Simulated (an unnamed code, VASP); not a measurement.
## Ti in VASP and in the unnamed code

File POSCAR:

```
Ti
1.0
    0.0000000000      2.1579091975      2.0037728263
    2.1579091975      0.0000000000      2.0037728263
    2.1579091975      2.1579091975      0.0000000000
Ti
1
Direct
    0.0000000000      0.0000000000      0.0000000000
```

File INCAR.step1:

```
PREC = Accurate ; ENCUT = 520
ISMEAR = 0 ; SIGMA = 0.15
LREAL = False ; LASPH = True
NELM = 80 ; NBANDS = 12
GGA = PE ; ALGO = Normal
EDIFF = 1E-4 ; LWAVE = True
LCHARG = False
```

Contents of INCAR.step2:

```
PREC = Accurate ; ENCUT = 520
EDIFF = 1E-7 ; ISMEAR = 0
SIGMA = 0.15 ; LREAL = False
LASPH = True ; NELM = 80
ALGO = Normal ; ISIF = 2
LWAVE = False ; LCHARG = False
METAGGA = R2SCAN ; LMIXTAU = True
NBANDS = 12 ; ISTART = 1
```

KPOINTS

```
regular mesh
0
Gamma
  26 26 26
```

Input for the unnamed code:

```yaml
crystal:
  lattice:
    - [0.0, 2.1579091975, 2.0037728263]
    - [2.1579091975, 0.0, 2.0037728263]
    - [2.1579091975, 2.1579091975, 0.0]
  atoms:
    - { symbol: Ti, position: [0.0, 0.0, 0.0] }
basis:
  ecutwfc: 500
kpoints:
  mp_grid: { grid: [26, 26, 26] }
hamiltonian:
  xc: r2scan
scf:
  occupations: { method: gaussian, width: 0.15 }
output:
  forces: true
  stress: true
  eigenvalues: true
```

Change from the starting cell: strain +0.050 along x and y, -0.025 along z, atoms carried along.

Alike in both runs: task single point; functional r2SCAN; k mesh 26 × 26 × 26; occupations gaussian, width 0.15 eV; no spin polarisation.

|  | VASP | unnamed code |
| --- | --- | --- |
| version | VASP 6.6.1 | unnamed code |
| potentials or method | VASP PAW PBE potentials, release 64 (Ti_sv) | scalar-relativistic, plane waves, PAW |
| plane-wave cutoff (eV) | 520 | 500 |
| valence electrons in the cell | 12 | 12 |

VASP gave:

| Property | Result |
| --- | --- |
| gap on the k mesh at the Fermi level (eV) | none |
| pressure (GPa) | -6.8 |
| traceless stress, the component that is largest in VASP (GPa) | 1.58 |

**Question.** Estimate the unnamed code's values.

**Answer.** gap on the k mesh at the Fermi level (eV): none; pressure (GPa): -7.2; traceless stress, the component that is largest in VASP (GPa): 1.58.

VASP's potentials were made for PBE, not for r2SCAN. A gap of «none» marks a metal or a gap that the smearing closes. The functional is the same, so the differences come from potentials, cutoffs and numerics.

Cost of the runs:

|  | VASP | unnamed code |
| --- | --- | --- |
| wall time | not given | 6.9 s |
| run on | 1 core | 2 threads |
| processor | Intel Xeon 8259CL | Intel Xeon 6975P-C (Granite Rapids) |
| launch command | `mpirun -np 1 vasp_std > vasp.out` | `dft run input.yaml --threads 2 --pin off --max-ram 5120MiB --backend cpu --events-out ev --progress --plain --runs-dir out` |

Each run was timed once on a host shared with other jobs, which can slow it. A run may also have computed things that aren't shown. The unnamed code was a development build. These times show the scale of the cost.
